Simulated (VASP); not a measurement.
# MnB6 in VASP: notebook

MnB6 is run at these levels: PBE; tasks: single point.

Everything below comes from runs of VASP 6.6.1. Logs are shortened: lines on timing, memory, paths and dates and some standing lists are left out, and cuts for length are marked.

## Step 1: The cell of the first run

The structure is monoclinic, space group C2/m (No. 12). The conventional cell has a = 5.909 Å, b = 4.885 Å, c = 3.604 Å, α = 90.00°, β = 90.50°, γ = 90.00°. Within 2.7 Å of Mn (site symmetry 2/m) lie 12 B at 2.06 to 2.21 Å. B (site symmetry 1) has 5 B at 1.71 to 1.92 Å and 2 Mn at 2.06 to 2.21 Å within 2.3 Å. B (site symmetry 2) has 5 B at 1.71 to 2.09 Å and 2 Mn at 2.08 Å within 2.3 Å.

## Step 2: Single point, PBE

INCAR

```
SYSTEM = MnB6
  PREC = Accurate
  ENCUT = 520
  EDIFF = 1E-6
  ISMEAR = 0
  SIGMA = 0.2
  LREAL = .False.
  LASPH = .True.
  NELM = 80
  ALGO = Normal
  ISIF = 2
  LWAVE = .False.
  LCHARG = .True.
  GGA = PE
  LELF = .True.
  LVHAR = .True.
  NBANDS = 24
```

KPOINTS

```
regular mesh
0
Gamma
  6 6 6
  0 0 0
```

POSCAR

```
MnB6
1.0
   -0.0326703406      0.0000000000      3.6040253812
   -2.9546076306      2.4425261254     -0.0011719706
   -2.9546076306     -2.4425261254     -0.0011719706
Mn B
1 6
Direct
    1.0000000000      1.0000000000      0.0000000000
    0.7527808411      0.5371713247      0.9233275265
    0.2472191589      0.0766724735      0.4628286753
    0.2472191589      0.4628286753      0.0766724735
    0.7527808411      0.9233275265      0.5371713247
    0.5000000000      0.7865906718      0.2134093282
    0.5000000000      0.2134093282      0.7865906718
```

Potentials or basis: VASP PAW PBE potentials, release 64 (Mn_pv, B).

The run is started by

```sh
$ cat potpaw_PBE.64/Mn_pv/POTCAR potpaw_PBE.64/B/POTCAR > POTCAR
$ mpirun -np 1 vasp_std > vasp.out
```

OUTCAR:

```text
SYSTEM = MnB6
   PREC = Accurate
   ENCUT = 520
   EDIFF = 1E-6
   ISMEAR = 0
   LREAL = .False.
   LASPH = .True.
   NELM = 80
   ISIF = 2
   GGA = PE

 ion  position               nearest neighbor table
   1  0.000  0.000  0.000-   2 2.06   3 2.06   4 2.06   5 2.06   6 2.08   7 2.08   6 2.08   7 2.08
                             3 2.21   4 2.21   2 2.21   5 2.21
   2  0.753  0.537  0.923-   7 1.71   6 1.83   4 1.88   5 1.89   4 1.92   1 2.06   1 2.21
   3  0.247  0.077  0.463-   7 1.71   6 1.83   5 1.88   4 1.89   5 1.92   1 2.06   1 2.21
   4  0.247  0.463  0.077-   6 1.71   7 1.83   2 1.88   3 1.89   2 1.92   1 2.06   1 2.21
   5  0.753  0.923  0.537-   6 1.71   7 1.83   3 1.88   2 1.89   3 1.92   1 2.06   1 2.21
   6  0.500  0.787  0.213-   4 1.71   5 1.71   2 1.83   3 1.83   1 2.08   1 2.08   7 2.09
   7  0.500  0.213  0.787-   2 1.71   3 1.71   4 1.83   5 1.83   1 2.08   1 2.08   6 2.09

  LATTYP: Found a base centered monoclinic cell.
 ALAT       =     5.9092157261
 B/A-ratio  =     0.8266836882
 C/A-ratio  =     0.6099241630
 COS(beta)  =    -0.0086679431

  Lattice vectors:

 A1 = (   2.9546076306,  -2.4425261254,   0.0011719706)
 A2 = (   2.9546076306,   2.4425261254,   0.0011719706)
 A3 = (  -0.0326703406,   0.0000000000,   3.6040253812)

Analysis of symmetry for initial positions (statically):
=====================================================================
 Subroutine PRICEL returns:
 Original cell was already a primitive cell.

 Routine SETGRP: Setting up the symmetry group for a
 base centered monoclinic supercell.

 Subroutine GETGRP returns: Found  4 space group operations
 (whereof  4 operations were pure point group operations)
 out of a pool of  4 trial point group operations.

The static configuration has the point symmetry C_2h.

Analysis of symmetry for dynamics (positions and initial velocities):
=====================================================================
 Subroutine PRICEL returns:
 Original cell was already a primitive cell.

 Routine SETGRP: Setting up the symmetry group for a
 base centered monoclinic supercell.

 Subroutine GETGRP returns: Found  4 space group operations
 (whereof  4 operations were pure point group operations)
 out of a pool of  4 trial point group operations.

The dynamic configuration has the point symmetry C_2h.

 Subroutine INISYM returns: Found  4 space group operations
 (whereof  4 operations are pure point group operations),
 and found     1 'primitive' translations

----------------------------------------------------------------------------------------

                                     Primitive cell

  volume of cell :      52.0186

  direct lattice vectors                    reciprocal lattice vectors
    -0.032670341  0.000000000  3.604025381    -0.000110059  0.000000000  0.277466527
    -2.954607631  2.442526125 -0.001171971    -0.169226599  0.204706101 -0.001534032
    -2.954607631 -2.442526125 -0.001171971    -0.169226599 -0.204706101 -0.001534032

  length of vectors
     3.604173456  3.833489468  3.833489468     0.277466548  0.265602302  0.265602302

  position of ions in fractional coordinates (direct lattice)
     0.000000000  0.000000000  0.000000000
     0.752780841  0.537171325  0.923327527
     0.247219159  0.076672473  0.462828675
     0.247219159  0.462828675  0.076672473
     0.752780841  0.923327527  0.537171325
     0.500000000  0.786590672  0.213409328
     0.500000000  0.213409328  0.786590672

  ion indices of the primitive-cell ions
   primitive index   ion index
                 1           1
                 2           2
                 3           3
                 4           4
                 5           5
                 6           6
                 7           7

----------------------------------------------------------------------------------------

 KPOINTS: regular mesh

Automatic generation of k-mesh.
 Grid dimensions read from file:
 generate k-points for:    6    6    6

 Generating k-lattice:

  Cartesian coordinates                     Fractional coordinates (reciprocal lattice)
    -0.000018343  0.000000000  0.046244421     0.166666667 -0.000000000 -0.000000000
    -0.028204433  0.034117684 -0.000255672    -0.000000000  0.166666667 -0.000000000
    -0.028204433 -0.034117684 -0.000255672    -0.000000000 -0.000000000  0.166666667

  Length of vectors
     0.046244425  0.044267050  0.044267050

  Shift w.r.t. Gamma in fractional coordinates (k-lattice)
     0.000000000  0.000000000  0.000000000

 Subroutine IBZKPT returns following result:
 ===========================================

 Found     68 irreducible k-points:

 Following reciprocal coordinates:
            Coordinates               Weight
  0.000000  0.000000  0.000000      1.000000
  0.166667  0.000000  0.000000      2.000000
  0.333333  0.000000  0.000000      2.000000
  0.500000  0.000000  0.000000      1.000000
 -0.000000  0.166667 -0.000000      4.000000
  0.166667  0.166667  0.000000      4.000000
[... 16 lines left out ...]
  0.333333  0.166667  0.166667      2.000000
  0.500000  0.166667  0.166667      2.000000
 [... further k-points ...]
   k-points           NKPTS =     68   k-points in BZ     NKDIM =     68   number of bands    NBANDS=     24
   number of dos      NEDOS =    301   number of ions     NIONS =      7
   total plane-waves  NPLWV =  25200
   dimension x,y,z NGX =    28 NGY =   30 NGZ =   30
   dimension x,y,z NGXF=    56 NGYF=   60 NGZF=   60
   ions per type =               1   6
   NGX,Y,Z   is equivalent  to a cutoff of  12.92, 13.01, 13.01 a.u.
   NGXF,Y,Z  is equivalent  to a cutoff of  25.83, 26.02, 26.02 a.u.
 SYSTEM =  MnB6
   PREC   = accura    normal or accurate (medium, high low for compatibility)
   ISTART =      0    job   : 0-new  1-cont  2-samecut
   ICHARG =      2    charge: 1-file 2-atom 10-const
   ISPIN  =      1    spin polarized calculation?
   LNONCOLLINEAR =      F non collinear calculations
   LSORBIT =      F    spin-orbit coupling
   LASPH  =      T    aspherical Exc in radial PAW
   ENCUT  =  520.0 eV  38.22 Ry    6.18 a.u.   6.70  7.13  7.13*2*pi/ulx,y,z
   NELM   =     80;   NELMIN=  2; NELMDL= -5     # of ELM steps
   EDIFF  = 0.1E-05   stopping-criterion for ELM
   LREAL  =      F    real-space projection
   EDIFFG = 0.1E-04   stopping-criterion for IOM
   NSW    =      0    number of steps for IOM
   IBRION =     -1    ionic relax: 0-MD 1-quasi-New 2-CG
   NFREE  =      0    steps in history (QN), initial steepest desc. (CG)
   ISIF   =      2    stress and relaxation
   ISYM   =      2    0-nonsym 1-usesym 2-fastsym
   POTIM  = 0.5000    time-step for ionic-motion
   TEBEG  =    0.0;   TEEND  =   0.0 temperature during run
   PSTRESS=    0.0 pullay stress
   NELECT =      31.0000    total number of electrons
   NUPDOWN=      -1.0000    fix difference up-down
   EMIN   =  10.00;   EMAX   =-10.00  energy-range for DOS
   EFERMI =   0.00;   METHOD = LEGACY
   ISMEAR =     0;   SIGMA  =   0.20  broadening in eV -4-tet -1-fermi 0-gaus
   EFERMI_NEDOS =   21; number of points for ismear=-14 and -15
   IALGO  =     38    algorithm
   IMIX   =      4    mixing-type and parameters
     AMIX     =   0.40;   BMIX     =  1.00
     AMIX_MAG =   1.60;   BMIX_MAG =  1.00
  volume/ion in A,a.u.               =       7.43        50.15
  Fermi-wavevector in a.u.,A,eV,Ry     =   1.377662  2.603403 25.823201  1.897952
  Thomas-Fermi vector in A             =   2.502794
   LORBIT       =      0    0 simple, 1 ext, 2 COOP (PROOUT), +10 PAW based schemes
   GGA     = PE    functional components
   LHFCALC =     F    Hartree Fock is set to
   AEXX    =    0.0000 exact exchange contribution
   IVDW    =     0    specifies the selected vdW correction
   LEPSILON=     F    determine dielectric tensor
   LRPA    =     F    only Hartree local field effects (RPA)
 non-spin polarized calculation
 Gauss-broadening in eV      SIGMA  =   0.20
  energy-cutoff  :      520.00
  volume of cell :       52.02
 maximum number of plane-waves:      1420
   NGX = 13   NGY = 15   NGZ = 15

 number of electron      31.0000011 magnetization

 Free energy of the ion-electron system (eV)
  ---------------------------------------------------
  ext. energy  EPLUGINS =         0.00000000
  ---------------------------------------------------
  free energy    TOTEN  =       -49.67337083 eV

  energy without entropy =      -49.64000713  energy(sigma->0) =      -49.65668898

 E-fermi :   7.7476     XC(G=0): -12.3305

 val. band max:        7.7238401695   @ k =   0.3333   0.3333   0.1667
 cond. band min:       7.7572502881   @ k =   0.5000   0.3333   0.3333
 fundamental gap:      0.0334101186
 Fermi energy:         7.7475875511

 k-point     1 :       0.0000    0.0000    0.0000
  band No.  band energies     occupation
      1     -40.6849      2.00000
      2     -40.5283      2.00000
      3     -40.2982      2.00000
      4      -7.4671      2.00000
      5      -1.5786      2.00000
      6       0.2312      2.00000
[... 16 lines left out ...]
     23      14.2839      0.00000
     24      15.8069      0.00000

 k-point     2 :       0.1667    0.0000    0.0000
  band No.  band energies     occupation
      1     -40.6855      2.00000
      2     -40.5283      2.00000
      3     -40.2999      2.00000
      4      -7.2218      2.00000
      5      -1.3888      2.00000
      6      -1.1136      2.00000
[... 16 lines left out ...]
     23      14.1844      0.00000
     24      15.0822      0.00000

 k-point     3 :       0.3333    0.0000    0.0000
  band No.  band energies     occupation
      1     -40.6867      2.00000
      2     -40.5282      2.00000
      3     -40.3032      2.00000
      4      -6.5496      2.00000
      5      -2.9004      2.00000
      6      -0.8574      2.00000
[... 16 lines left out ...]
     23      14.5609      0.00000
     24      15.4662      0.00000

 k-point     4 :       0.5000    0.0000    0.0000
  band No.  band energies     occupation
      1     -40.6874      2.00000
      2     -40.5282      2.00000
      3     -40.3049      2.00000
      4      -5.9638      2.00000
      5      -3.8948      2.00000
      6      -0.3580      2.00000
[... 16 lines left out ...]
     23      14.5018      0.00000
     24      15.8581      0.00000

 k-point     5 :      -0.0000    0.1667   -0.0000
  band No.  band energies     occupation
      1     -40.6853      2.00000
      2     -40.5286      2.00000
      3     -40.2984      2.00000
      4      -7.2371      2.00000
      5      -2.3344      2.00000
      6      -0.0501      2.00000
[... 16 lines left out ...]
     23      14.6706      0.00000
     24      15.4956      0.00000

 k-point     6 :       0.1667    0.1667    0.0000
  band No.  band energies     occupation
      1     -40.6859      2.00000
      2     -40.5286      2.00000
      3     -40.3001      2.00000
      4      -6.9937      2.00000
      5      -2.1846      2.00000
      6      -0.8453      2.00000
[... 16 lines left out ...]
     23      14.1292      0.00000
     24      15.9949      0.00000
[... 379 lines left out ...]
 k-point    21 :      -0.0000    0.1667    0.1667
  band No.  band energies     occupation
      1     -40.6857      2.00000
      2     -40.5290      2.00000
      3     -40.2986      2.00000
      4      -7.0988      2.00000
      5      -2.1797      2.00000
      6      -0.5030      2.00000
[... 16 lines left out ...]
     23      13.9219      0.00000
     24      15.3486      0.00000

 k-point    22 :       0.1667    0.1667    0.1667
  band No.  band energies     occupation
      1     -40.6863      2.00000
      2     -40.5289      2.00000
      3     -40.3002      2.00000
      4      -6.8576      2.00000
      5      -2.0285      2.00000
      6      -0.8436      2.00000
[... 16 lines left out ...]
     23      14.0612      0.00000
     24      15.9929      0.00000

 k-point    23 :       0.3333    0.1667    0.1667
  band No.  band energies     occupation
      1     -40.6875      2.00000
      2     -40.5289      2.00000
      3     -40.3036      2.00000
      4      -6.2052      2.00000
      5      -2.5581      2.00000
      6      -1.6573      2.00000
[... 16 lines left out ...]
     23      14.8680      0.00000
     24      16.0725      0.00000

 k-point    24 :       0.5000    0.1667    0.1667
  band No.  band energies     occupation
      1     -40.6882      2.00000
      2     -40.5289      2.00000
      3     -40.3052      2.00000
      4      -5.6555      2.00000
      5      -3.5003      2.00000
      6      -1.4108      2.00000
[... 16 lines left out ...]
     23      15.4963      0.00000
     24      16.5848      0.00000

 [... further k-points ...]
[... 5 lines left out ...]
  --------------------------------------------------------------------------------------
  -------------------------------------------------------------------------------------
  Total        0.0631679      0.0125609     -0.0270518      0.0000000      0.0000000     -0.0498024
  in kB        1.9455770      0.3868785     -0.8331993      0.0000000      0.0000000     -1.5339194
  external PRESSURE =       0.4997521 kB  Pullay stress =       0.0000000 kB

 VOLUME and BASIS-vectors are now :
 -----------------------------------------------------------------------------
  energy-cutoff  :      520.00
  volume of cell :       52.02
      direct lattice vectors                 reciprocal lattice vectors
    -0.032670341  0.000000000  3.604025381    -0.000110059  0.000000000  0.277466527
    -2.954607631  2.442526125 -0.001171971    -0.169226599  0.204706101 -0.001534032
    -2.954607631 -2.442526125 -0.001171971    -0.169226599 -0.204706101 -0.001534032

 POSITION                                       TOTAL-FORCE (eV/Angst)
 -----------------------------------------------------------------------------------
      0.00000      0.00000      0.00000         0.000000      0.000000     -0.000000
     -4.33979     -0.94320      2.71133         0.013910      0.034409      0.000282
     -1.60209     -0.94320      0.89035        -0.013910      0.034409     -0.000282
     -1.60209      0.94320      0.89035        -0.013910     -0.034409     -0.000282
     -4.33979      0.94320      2.71133         0.013910     -0.034409      0.000282
     -2.97094      1.40001      1.80084         0.000000     -0.020656      0.000000
     -2.97094     -1.40001      1.80084         0.000000      0.020656      0.000000
 -----------------------------------------------------------------------------------
    total drift:                                0.000000      0.000000      0.000000

  FREE ENERGIE OF THE ION-ELECTRON SYSTEM (eV)
  ---------------------------------------------------
  free  energy   TOTEN  =       -49.6733708288 eV

  energy  without entropy=      -49.6400071340  energy(sigma->0) =      -49.65668898
```

Wall time 2.5 min (1 thread of Intel Xeon 8259CL, shared host); peak memory 0.21 GiB.

Results:

```
Free energy            : -49.6734 eV
Pressure               : 0.0 GPa
Largest force          : 0.037 eV/Å
Band gap on the k mesh : zero (an odd number of electrons rules out a gap without spin polarisation)
```

Forces in eV/Å, atoms in the order of the input:
```
Mn   0.000  0.000  0.000
B    0.014  0.034  0.000
B   -0.014  0.034  0.000
B   -0.014 -0.034  0.000
B    0.014 -0.034  0.000
B    0.000 -0.021  0.000
B    0.000  0.021  0.000
```

Caveat: the run has no spin polarisation. Spin polarisation is off, so any magnetic state and its effect on volume and gap are missing.

## Step 3: Single point, PBE

INCAR

```
ALGO     = Normal         # electronic algorithm
EDIFF    = 1E-7           # SCF threshold, eV
ENCUT    = 520            # plane-wave cutoff, eV
GGA      = PE             # functional
ISIF     = 2              # what is computed and relaxed
ISMEAR   = 0              # smearing method
LASPH    = T              # aspherical terms in the spheres
LCHARG   = F              # write CHGCAR
LREAL    = F              # projectors in reciprocal space
LWAVE    = F              # write WAVECAR
NBANDS   = 24             # bands
NELM     = 60             # most SCF steps
PREC     = Accurate       # precision mode
SIGMA    = 0.2            # smearing width, eV
```

KPOINTS

```
k-points
0
Gamma
  6 6 6
```

POSCAR

```
MnB6
1.0
    0.0006206219      0.0172234462      3.6022149627
    2.4434527390     -2.9548413594     -0.0147728389
    2.4433633911      2.9551005140      0.0129219311
Mn B
1 6
Direct
   -0.0000003956     -0.0000026756     -0.0000014014
    0.2469121258      0.5376473056      0.0779856046
    0.7531250352      0.0779856913      0.5376490772
    0.7530888468      0.4623501225     -0.0779875214
    0.2468742852     -0.0779868719      0.4623524567
    0.4999731484      0.7860127303      0.7860135198
    0.5000269544      0.2139936978      0.2139882646
```

Potentials or basis: VASP PAW PBE potentials, release 64 (Mn_pv, B).

The run is started by

```sh
$ cat potpaw_PBE.64/Mn_pv/POTCAR potpaw_PBE.64/B/POTCAR > POTCAR
$ mpirun -np 1 vasp_std > vasp.out
```

It took 4 min on 1 thread of Intel Xeon 8259CL, shared host; peak memory 0.25 GiB.

It converged, with:

- Free energy: -49.6738 eV
- Pressure: 0.0 GPa
- Largest force: 0.004 eV/Å
- Band gap on the k mesh: zero (an odd number of electrons rules out a gap without spin polarisation)

Forces on the atoms (eV/Å):
```
Mn   0.000  0.000  0.000
B    0.000 -0.003  0.001
B    0.000  0.003 -0.001
B    0.000  0.003 -0.001
B    0.000 -0.003  0.001
B   -0.004  0.000  0.000
B    0.004  0.000  0.000
```

Stress tensor (GPa, compression positive):
```
-0.05 -0.01  0.04
-0.01  0.12  0.06
 0.04  0.06 -0.01
```

Levels at points of the mesh, in eV from the Fermi level:
```
           k point  band 13  band 14  band 15  band 16  band 17  band 18  band 19  band 20
(0.00, 0.00, 0.00)    -3.40    -3.38    -1.39     0.66     2.76     3.11     3.69     3.91
(0.50, 0.00, 0.00)    -3.34    -2.67    -1.21     0.42     1.13     1.77     2.52     4.51
(0.00, 0.50, 0.00)    -2.82    -2.42    -2.26     0.08     1.94     2.61     3.64     4.05
(0.50, 0.50, 0.00)    -2.21    -2.07    -1.43    -0.51     0.57     1.89     2.86     5.08
(0.00, 0.00, 0.50)    -2.82    -2.42    -2.26     0.08     1.94     2.61     3.64     4.05
(0.50, 0.00, 0.50)    -2.21    -2.07    -1.43    -0.51     0.57     1.89     2.87     5.08
(0.00, 0.50, 0.50)    -3.24    -2.62    -0.71    -0.21     0.92     3.55     3.66     4.16
(0.50, 0.50, 0.50)    -1.64    -1.42    -0.86    -0.72     0.83     3.38     3.40     4.81
```

Caveat: the run has no spin polarisation.

The gap in the log of VASP goes by the Fermi energy; the results here count the filled bands.